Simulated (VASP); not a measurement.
# B5As2 (R-3m) in VASP: a series of runs

The runs below take B5As2 through relaxation of cell and atoms, single point, with PBE.

Everything below comes from runs of VASP 6.6.1. Logs are shortened: lines on timing, memory, paths and dates and some standing lists are left out, and cuts for length are marked.

**1. The cell of the first run**

The structure is trigonal, space group R-3m (No. 166). The conventional cell has a = 4.636 Å, b = 4.636 Å, c = 14.291 Å, α = 90.00°, β = 90.00°, γ = 120.00°. Within 2.2 Å of B (site symmetry 3m) lie 1 As at 1.62 Å and 3 B at 2.16 Å. B (site symmetry 2/m) has 6 B at 2.16 to 2.32 Å and 4 As at 2.73 Å within 2.9 Å. As (site symmetry 3m) has 1 B at 1.62 Å within 2.2 Å.

The cell was generated, and may not be a known phase.

**2. Relaxation of cell and atoms, PBE**

The input, INCAR:

```
SYSTEM = B5As2
PREC = Accurate
ENCUT = 560
EDIFF = 1E-7
ISMEAR = 0
SIGMA = 0.2
LREAL = .False.
LASPH = .True.
NELM = 120
ALGO = Normal
ISIF = 3
LWAVE = .False.
LCHARG = .False.
GGA = PE
IBRION = 2
NSW = 36
EDIFFG = -0.08
GGA_COMPAT = .False.
NELMIN = 4
```

The input, KPOINTS:

```
Automatic mesh
0
Gamma
  4 4 4
  0 0 0
```

The input, POSCAR:

```
B5As2
1.0
    2.3179400700      1.3382633300      4.7638258900
   -2.3179400700      1.3382633300      4.7638258900
    0.0000000000     -2.6765266500      4.7638258900
B As
5 2
Direct
    0.7146845700      0.7146845700      0.7146845700
    0.2853154300      0.2853154300      0.2853154300
    0.0000000000      0.0000000000      0.5000000000
    0.5000000000      0.0000000000      0.0000000000
    0.0000000000      0.5000000000      0.0000000000
    0.3988769100      0.3988769100      0.3988769100
    0.6011230900      0.6011230900      0.6011230900
```

Potentials or basis: VASP PAW PBE potentials, release 64 (B, As_d).

Launch:

```sh
$ cat potpaw_PBE.64/B/POTCAR potpaw_PBE.64/As_d/POTCAR > POTCAR
$ mpirun -np 1 vasp_std > vasp.out
```

OUTCAR:

```text
SYSTEM = B5As2
   PREC = Accurate
   ENCUT = 560
   EDIFF = 1E-7
   ISMEAR = 0
   LREAL = .False.
   LASPH = .True.
   NELM = 120
   ISIF = 3
   GGA = PE
   IBRION = 2
   NSW = 36
   EDIFFG = -0.08
   NELMIN = 4

 ion  position               nearest neighbor table
   1  0.715  0.715  0.715-   7 1.62   5 2.16   4 2.16   3 2.16
   2  0.285  0.285  0.285-   6 1.62   5 2.16   4 2.16   3 2.16
   3  0.000  0.000  0.500-   1 2.16   2 2.16
   4  0.500  0.000  0.000-   1 2.16   2 2.16
   5  0.000  0.500  0.000-   1 2.16   2 2.16
   6  0.399  0.399  0.399-   2 1.62   7 2.89
   7  0.601  0.601  0.601-   1 1.62   6 2.89

  LATTYP: Found a trigonal (rhomboedric) cell.
 ALAT       =     5.4642320612
 COS(alpha) =     0.6401047347

  Lattice vectors:

 A1 = (   2.3179400700,   1.3382633300,   4.7638258900)
 A2 = (  -2.3179400700,   1.3382633300,   4.7638258900)
 A3 = (   0.0000000000,  -2.6765266500,   4.7638258900)

Analysis of symmetry for initial positions (statically):
=====================================================================
 Subroutine PRICEL returns:
 Original cell was already a primitive cell.

 Routine SETGRP: Setting up the symmetry group for a
 trigonal (rhombohedral) supercell.

 Subroutine GETGRP returns: Found 12 space group operations
 (whereof 12 operations were pure point group operations)
 out of a pool of 12 trial point group operations.

The static configuration has the point symmetry D_3d.

Analysis of symmetry for dynamics (positions and initial velocities):
=====================================================================
 Subroutine PRICEL returns:
 Original cell was already a primitive cell.

 Routine SETGRP: Setting up the symmetry group for a
 trigonal (rhombohedral) supercell.

 Subroutine GETGRP returns: Found 12 space group operations
 (whereof 12 operations were pure point group operations)
 out of a pool of 12 trial point group operations.

The dynamic configuration has the point symmetry D_3d.

 Subroutine INISYM returns: Found 12 space group operations
 (whereof 12 operations are pure point group operations),
 and found     1 'primitive' translations

----------------------------------------------------------------------------------------

                                     Primitive cell

  volume of cell :      88.6647

  direct lattice vectors                    reciprocal lattice vectors
     2.317940070  1.338263330  4.763825890     0.215708769  0.124539516  0.069971771
    -2.317940070  1.338263330  4.763825890    -0.215708769  0.124539516  0.069971771
     0.000000000 -2.676526650  4.763825890     0.000000000 -0.249079032  0.069971771

  length of vectors
     5.464232061  5.464232061  5.464232061     0.258720724  0.258720724  0.258720723

  position of ions in fractional coordinates (direct lattice)
     0.714684570  0.714684570  0.714684570
     0.285315430  0.285315430  0.285315430
     0.000000000  0.000000000  0.500000000
     0.500000000  0.000000000  0.000000000
     0.000000000  0.500000000  0.000000000
     0.398876910  0.398876910  0.398876910
     0.601123090  0.601123090  0.601123090

  ion indices of the primitive-cell ions
   primitive index   ion index
                 1           1
                 2           2
                 3           3
                 4           4
                 5           5
                 6           6
                 7           7

----------------------------------------------------------------------------------------

 KPOINTS: Automatic mesh

Automatic generation of k-mesh.
 Grid dimensions read from file:
 generate k-points for:    4    4    4

 Generating k-lattice:

  Cartesian coordinates                     Fractional coordinates (reciprocal lattice)
     0.053927192  0.031134879  0.017492943     0.250000000  0.000000000  0.000000000
    -0.053927192  0.031134879  0.017492943     0.000000000  0.250000000  0.000000000
     0.000000000 -0.062269758  0.017492943     0.000000000  0.000000000  0.250000000

  Length of vectors
     0.064680181  0.064680181  0.064680181

  Shift w.r.t. Gamma in fractional coordinates (k-lattice)
     0.000000000  0.000000000  0.000000000

 Subroutine IBZKPT returns following result:
 ===========================================

 Found     13 irreducible k-points:

 Following reciprocal coordinates:
            Coordinates               Weight
  0.000000  0.000000  0.000000      1.000000
  0.250000  0.000000  0.000000      6.000000
  0.500000  0.000000  0.000000      3.000000
  0.250000  0.250000  0.000000      6.000000
  0.500000  0.250000 -0.000000     12.000000
 -0.250000  0.250000  0.000000      6.000000
  0.500000  0.500000  0.000000      3.000000
  0.250000  0.250000  0.250000      2.000000
  0.500000  0.250000  0.250000      6.000000
 -0.250000  0.250000  0.250000      6.000000
  0.500000  0.500000  0.250000      6.000000
 -0.250000  0.500000  0.250000      6.000000
  0.500000  0.500000  0.500000      1.000000
   k-points           NKPTS =     13   k-points in BZ     NKDIM =     13   number of bands    NBANDS=     27
   number of dos      NEDOS =    301   number of ions     NIONS =      7
   total plane-waves  NPLWV =  74088
   dimension x,y,z NGX =    42 NGY =   42 NGZ =   42
   dimension x,y,z NGXF=    84 NGYF=   84 NGZF=   84
   ions per type =               5   2
   NGX,Y,Z   is equivalent  to a cutoff of  12.78, 12.78, 12.78 a.u.
   NGXF,Y,Z  is equivalent  to a cutoff of  25.56, 25.56, 25.56 a.u.
 SYSTEM =  B5As2
   PREC   = accura    normal or accurate (medium, high low for compatibility)
   ISTART =      0    job   : 0-new  1-cont  2-samecut
   ICHARG =      2    charge: 1-file 2-atom 10-const
   ISPIN  =      1    spin polarized calculation?
   LNONCOLLINEAR =      F non collinear calculations
   LSORBIT =      F    spin-orbit coupling
   LASPH  =      T    aspherical Exc in radial PAW
   ENCUT  =  560.0 eV  41.16 Ry    6.42 a.u.  10.54 10.54 10.54*2*pi/ulx,y,z
   NELM   =    120;   NELMIN=  4; NELMDL= -5     # of ELM steps
   EDIFF  = 0.1E-06   stopping-criterion for ELM
   LREAL  =      F    real-space projection
   EDIFFG = -.8E-01   stopping-criterion for IOM
   NSW    =     36    number of steps for IOM
   IBRION =      2    ionic relax: 0-MD 1-quasi-New 2-CG
   NFREE  =      1    steps in history (QN), initial steepest desc. (CG)
   ISIF   =      3    stress and relaxation
   ISYM   =      2    0-nonsym 1-usesym 2-fastsym
   POTIM  = 0.5000    time-step for ionic-motion
   TEBEG  =    0.0;   TEEND  =   0.0 temperature during run
   PSTRESS=    0.0 pullay stress
   NELECT =      45.0000    total number of electrons
   NUPDOWN=      -1.0000    fix difference up-down
   EMIN   =  10.00;   EMAX   =-10.00  energy-range for DOS
   EFERMI =   0.00;   METHOD = LEGACY
   ISMEAR =     0;   SIGMA  =   0.20  broadening in eV -4-tet -1-fermi 0-gaus
   EFERMI_NEDOS =   21; number of points for ismear=-14 and -15
   IALGO  =     38    algorithm
   IMIX   =      4    mixing-type and parameters
     AMIX     =   0.40;   BMIX     =  1.00
     AMIX_MAG =   1.60;   BMIX_MAG =  1.00
  volume/ion in A,a.u.               =      12.67        85.48
  Fermi-wavevector in a.u.,A,eV,Ry     =   1.305856  2.467710 23.201478  1.705260
  Thomas-Fermi vector in A             =   2.436697
   LORBIT       =      0    0 simple, 1 ext, 2 COOP (PROOUT), +10 PAW based schemes
   GGA     = PE    functional components
   LHFCALC =     F    Hartree Fock is set to
   AEXX    =    0.0000 exact exchange contribution
   IVDW    =     0    specifies the selected vdW correction
   LEPSILON=     F    determine dielectric tensor
   LRPA    =     F    only Hartree local field effects (RPA)
 conjugate gradient relaxation of ions
 non-spin polarized calculation
 Gauss-broadening in eV      SIGMA  =   0.20
  energy-cutoff  :      560.00
  volume of cell :       88.66
 maximum number of plane-waves:      2689
   NGX = 21   NGY = 21   NGZ = 21

--------------------------------------- Ionic step        1  -------------------------------------------

 number of electron      45.0000010 magnetization

 Free energy of the ion-electron system (eV)
  ---------------------------------------------------
  ext. energy  EPLUGINS =         0.00000000
  ---------------------------------------------------
  free energy    TOTEN  =       -27.85917630 eV

  energy without entropy =      -27.80628830  energy(sigma->0) =      -27.83273230

------------------------ aborting loop because EDIFF is reached ----------------------------------------

  FORCE on cell =-STRESS in cart. coord.  units (eV):
  Direction    XX          YY          ZZ          XY          YZ          ZX
  --------------------------------------------------------------------------------------
  -------------------------------------------------------------------------------------
  Total       -8.9383428     -8.9383429     28.5278225      0.0000000      0.0000000      0.0000000
  in kB     -161.5164197   -161.5164205    515.4995558      0.0000000      0.0000004      0.0000000
  external PRESSURE =      64.1555719 kB  Pullay stress =       0.0000000 kB
[... 28 lines left out ...]
--------------------------------------- Ionic step        2  -------------------------------------------

 number of electron      44.9999986 magnetization

 E-fermi :   3.8305     XC(G=0): -10.0308

 val. band max:        3.8215267977   @ k =   0.2500   0.2500   0.0000
 cond. band min:       3.8311429900   @ k =   0.5000   0.0000   0.0000
 fundamental gap:      0.0096161923
 Fermi energy:         3.8305367876

 k-point     1 :       0.0000    0.0000    0.0000
  band No.  band energies     occupation
      1     -33.1579      2.00000
      2     -33.0480      2.00000
      3     -33.0480      2.00000
      4     -33.0410      2.00000
      5     -33.0410      2.00000
      6     -33.0245      2.00000
[... 454 lines left out ...]
  FREE ENERGIE OF THE ION-ELECTRON SYSTEM (eV)
  ---------------------------------------------------
  free  energy   TOTEN  =       -33.2342587312 eV

  energy  without entropy=      -33.1857727920  energy(sigma->0) =      -33.21001576

[... ionic steps 4 to 31 ...]

--------------------------------------- Ionic step       32  -------------------------------------------

 number of electron      44.9999997 magnetization

------------------------ aborting loop because EDIFF is reached ----------------------------------------
[... 77 lines left out ...]
--------------------------------------- Ionic step       34  -------------------------------------------

 number of electron      44.9999995 magnetization

 Free energy of the ion-electron system (eV)
  ---------------------------------------------------
  ext. energy  EPLUGINS =         0.00000000
  ---------------------------------------------------
  free energy    TOTEN  =       -35.52725357 eV

  energy without entropy =      -35.46335179  energy(sigma->0) =      -35.49530268

 E-fermi :   3.9136     XC(G=0): -10.6260

 val. band max:        3.8189607451   @ k =   0.2500   0.0000   0.0000
 cond. band min:       3.9148223432   @ k =   0.2500   0.0000   0.0000
 fundamental gap:      0.0958615981
 Fermi energy:         3.9135900850

 k-point     1 :       0.0000    0.0000    0.0000
  band No.  band energies     occupation
      1     -32.2963      2.00000
      2     -32.2963      2.00000
      3     -32.2931      2.00000
      4     -32.2931      2.00000
      5     -32.2161      2.00000
      6     -32.2161      2.00000
[... 413 lines left out ...]
  FREE ENERGIE OF THE ION-ELECTRON SYSTEM (eV)
  ---------------------------------------------------
  free  energy   TOTEN  =       -35.5272535746 eV

  energy  without entropy=      -35.4633517930  energy(sigma->0) =      -35.49530268

 reached required accuracy - stopping structural energy minimisation
```

Wall time 29 min (1 thread of Intel Xeon Platinum 8259CL at 2.50GHz (Skylake/Cascade Lake), shared host); peak memory 0.28 GiB.

What came out:

| Item | Value |
| --- | --- |
| Free energy | -35.5273 eV |
| Relaxed volume | 12.76 Å³/atom |
| Relaxed cell | a = 5.271 Å, b = 5.271 Å, c = 5.271 Å, α = 54.12°, β = 54.12°, γ = 54.12° |
| Space group after relaxing (to 0.1 Å) | R-3m (No. 166) |
| Energy gained by relaxing | 1095.4 meV/atom |
| Ionic steps | 34 |
| Pressure after relaxing | 0.0 GPa |
| Largest force after relaxing | 0.065 eV/Å |
| Band gap on the k mesh | zero (an odd number of electrons rules out a gap without spin polarisation) |

Forces in eV/Å, atoms in the order of the input:
```
B    0.000  0.000 -0.046
B    0.000  0.000  0.046
B    0.000  0.000  0.000
B    0.000  0.000  0.000
B    0.000  0.000  0.000
As   0.000  0.000  0.065
As   0.000  0.000 -0.065
```

Step by step:
```tsv
step	energy change (eV)	largest force (eV/Å)	pressure (GPa)	volume (Å³)
1	0.0000	14.5610	6.42	88.66
2	-5.0616	6.8642	8.85	93.43
3	-5.3751	3.2600	-11.08	91.34
4	-5.5420	2.9539	-7.33	92.00
5	-5.5673	3.5202	-4.88	92.30
6	-6.8339	1.4427	1.06	87.69
7	-6.9208	0.9260	4.84	86.12
8	-7.0158	0.2536	-2.44	90.37
9	-7.0194	0.2362	-1.34	89.64
10	-7.0530	0.1672	-0.85	89.10
11	-7.1299	0.5372	1.16	87.41
12	-7.1904	1.6992	7.52	83.78
13	-7.1950	1.7130	7.56	83.76
14	-7.2091	1.7560	7.71	83.68
15	-7.2385	1.8424	8.02	83.53
16	-7.2970	1.9664	8.82	83.20
17	-7.3394	1.8524	11.42	82.44
18	-7.3450	1.9284	10.65	82.63
19	-7.3953	1.7160	9.84	83.06
20	-7.5075	1.0539	7.73	84.33
21	-7.5514	0.9699	4.77	86.86
22	-7.5650	0.7223	5.55	86.04
23	-7.5923	0.6032	4.58	86.60
24	-7.6428	0.2991	1.88	88.28
25	-7.6233	0.1069	-2.74	91.71
26	-7.6528	0.1097	-0.01	89.59
27	-7.6528	0.1226	0.12	89.49
28	-7.6548	0.1267	0.03	89.53
29	-7.6595	0.1385	-0.22	89.65
30	-7.6631	0.1612	-0.62	89.88
31	-7.6656	0.1366	-0.34	89.66
32	-7.6670	0.0997	0.11	89.33
33	-7.6671	0.0958	0.15	89.30
34	-7.6681	0.0653	0.01	89.33
```

Final structure:
```
CELL_PARAMETERS angstrom
2.39782 1.38438 4.48529
-2.39782 1.38438 4.48529
0.00000 -2.76877 4.48529
ATOMIC_POSITIONS crystal
B 0.76625 0.76625 0.76625
B 0.23375 0.23375 0.23375
B 0.00000 0.00000 0.50000
B 0.50000 0.00000 0.00000
B 0.00000 0.50000 0.00000
As 0.39262 0.39262 0.39262
As 0.60738 0.60738 0.60738
```

Caveat: the k points lie up to 0.40 Å⁻¹ apart in the final cell, too coarse for converged energies and pressures of a metal; an odd number of electrons without spin polarisation forces a metal; a magnetic or distorted state may lie lower; the relaxation stopped at a loose force limit of 0.08 eV/Å, so its end isn't a converged minimum.

**3. Single point, PBE**

This run uses another cell than the first one, of 12.55 Å³/atom.

The input, INCAR:

```
ALGO = Normal
EDIFF = 1E-6
ENCUT = 500
GGA = PE
GGA_COMPAT = False
ISIF = 2
ISMEAR = 0
LASPH = True
LCHARG = False
LREAL = False
LWAVE = False
NBANDS = 22
NELM = 120
PREC = Accurate
SIGMA = 0.2
```

The input, KPOINTS:

```
k-points
0
Gamma
  4 4 4
```

The input, POSCAR:

```
B5As2
1.0
    2.3752911371      1.3713749790      4.4957388400
   -2.3752911371      1.3713749790      4.4957388400
    0.0000000000     -2.7427499533      4.4957388414
B As
5 2
Direct
    0.7641864571      0.7641864571      0.7641864571
    0.2358135429      0.2358135429      0.2358135429
    0.0000000000      0.0000000000      0.5000000000
    0.5000000000      0.0000000000      0.0000000000
    0.0000000000      0.5000000000      0.0000000000
    0.3950912220      0.3950912220      0.3950912220
    0.6049087780      0.6049087780      0.6049087780
```

Potentials or basis: VASP PAW PBE potentials, release 64 (B, As).

Launch:

```sh
$ cat potpaw_PBE.64/B/POTCAR potpaw_PBE.64/As/POTCAR > POTCAR
$ mpirun -np 1 vasp_std > vasp.out
```

It took 31 s on 1 thread of Intel Xeon 8481C, shared host; peak memory 0.24 GiB.

Results (log left out):

| Property | Result |
| --- | --- |
| Free energy | -35.5153 eV |
| Pressure | 0.1 GPa |
| Largest force | 0.041 eV/Å |
| Band gap on the k mesh | zero (an odd number of electrons rules out a gap without spin polarisation) |

Forces in eV/Å, atoms in the order of the input:
```
B    0.000  0.000  0.028
B    0.000  0.000 -0.028
B    0.000  0.000  0.000
B    0.000  0.000  0.000
B    0.000  0.000  0.000
As   0.000  0.000  0.041
As   0.000  0.000 -0.041
```

Stress tensor (GPa, compression positive):
```
0.04 0.00 0.00
0.00 0.04 0.00
0.00 0.00 0.19
```

Levels at points of the mesh, in eV from the Fermi level:
| k point | band 11 | band 12 | band 13 | band 14 | band 15 | band 16 |
| --- | --- | --- | --- | --- | --- | --- |
| (0.00, 0.00, 0.00) | -1.98 | -1.98 | -1.82 | -1.82 | 2.73 | 3.73 |
| (0.50, 0.00, 0.00) | -2.13 | -0.23 | 0.03 | 0.90 | 2.51 | 2.70 |
| (0.50, 0.50, 0.00) | -0.33 | -0.29 | 0.61 | 0.67 | 1.38 | 1.90 |
| (0.50, 0.50, 0.50) | -0.82 | -0.75 | -0.75 | 0.02 | 0.02 | 1.38 |

Caveat: the k points lie up to 0.40 Å⁻¹ apart, too coarse for converged energies and pressures of a metal; an odd number of electrons without spin polarisation forces a metal; a magnetic or distorted state may lie lower.

The gap in the log of VASP goes by the Fermi energy; the results here count the filled bands.